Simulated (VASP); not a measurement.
KZr4S8: single point with PBEsol

KZr4S8, a slab with vacuum:

```
Zr S K
1.0
     7.36000    0.00000    0.00000
    -3.68000    6.37395    0.00000
     0.00000    0.00000   13.90000
Zr S K
4 8 1
Direct
  0.99102 0.99458 0.17742
  0.99088 0.49721 0.17698
  0.49261 0.99652 0.17749
  0.49409 0.49725 0.17868
  0.32556 0.16186 0.28490
  0.15935 0.32986 0.07635
  0.32574 0.66527 0.28461
  0.15968 0.83035 0.07483
  0.82328 0.16216 0.28448
  0.65774 0.32937 0.07495
  0.82614 0.66320 0.28379
  0.65788 0.82945 0.07511
  0.15919 0.33240 0.43530
```

```
Program                : VASP 6.6.1
Task                   : single point
Functional             : PBEsol
Potentials or basis    : VASP PAW PBE potentials, release 64 (Zr_sv, S, K_sv)
Cutoff                 : 520 eV
k mesh                 : 2 × 2 × 1
Occupations            : fermi-dirac, width 0.05 eV
Spin                   : collinear spin, zero start
Starting moments       : [0.0, 0.0, 0.0, 0.0, 0.0, 0.0, 0.0, 0.0, 0.0, 0.0, 0.0, 0.0, 0.0] μB
Dipole correction      : no
Further INCAR settings : ALGO = Normal; EDIFF = 1e-06; NBANDS = 68
```

The largest force is 0.030 eV/Å. The net moment is 0.00 μB per cell and the valence electrons inside the program's atomic spheres are Zr 9.65; S 3.75, 3.74 (each value once); K 7.55.

Forces in eV/Å, atoms in the order of the input:
```
Zr   0.002 -0.003  0.013
Zr   0.003  0.003  0.023
Zr  -0.023  0.000  0.001
Zr  -0.006  0.006 -0.029
S    0.022 -0.009  0.006
S   -0.003  0.002 -0.018
S    0.004  0.011  0.010
S   -0.010 -0.001 -0.025
S    0.007  0.007  0.012
S    0.005 -0.002 -0.015
S   -0.006  0.001  0.020
S    0.006  0.001 -0.017
K   -0.002 -0.017  0.020
```

Levels at points of the mesh, in eV from the Fermi level:
Spin up:
| k point | band 49 | band 50 | band 51 | band 52 | band 53 | band 54 | band 55 | band 56 |
| --- | --- | --- | --- | --- | --- | --- | --- | --- |
| (0.00, 0.00, 0.00) | -2.11 | -2.10 | -1.18 | -1.18 | -0.05 | -0.05 | 0.00 | 0.59 |
| (0.50, 0.00, 0.00) | -2.04 | -1.98 | -1.78 | -1.70 | 0.30 | 0.38 | 1.10 | 1.12 |
| (0.00, 0.50, 0.00) | -2.04 | -1.98 | -1.78 | -1.70 | 0.30 | 0.37 | 1.09 | 1.12 |
| (0.50, 0.50, 0.00) | -2.04 | -1.98 | -1.78 | -1.69 | 0.30 | 0.37 | 1.09 | 1.12 |
Spin down:
```tsv
k point	band 50	band 51	band 52	band 53	band 54	band 55
(0.00, 0.00, 0.00)	-2.10	-1.18	-1.18	-0.05	-0.05	0.00
(0.50, 0.00, 0.00)	-1.98	-1.78	-1.70	0.30	0.38	1.10
(0.00, 0.50, 0.00)	-1.98	-1.78	-1.70	0.30	0.37	1.09
(0.50, 0.50, 0.00)	-1.98	-1.78	-1.69	0.30	0.37	1.09
```

Wall time 11 min on 1 thread of AMD EPYC 9R45 96-Core Processor (Zen 5) (shared host), peak memory 1 GiB.

Caveat: the k points lie up to 0.49 Å⁻¹ apart; there is no dipole correction, which matters where the two faces differ; no moment was typed at the start, so none could form; the PAW data sets were made with another functional, which shifts forces and pressure a little.
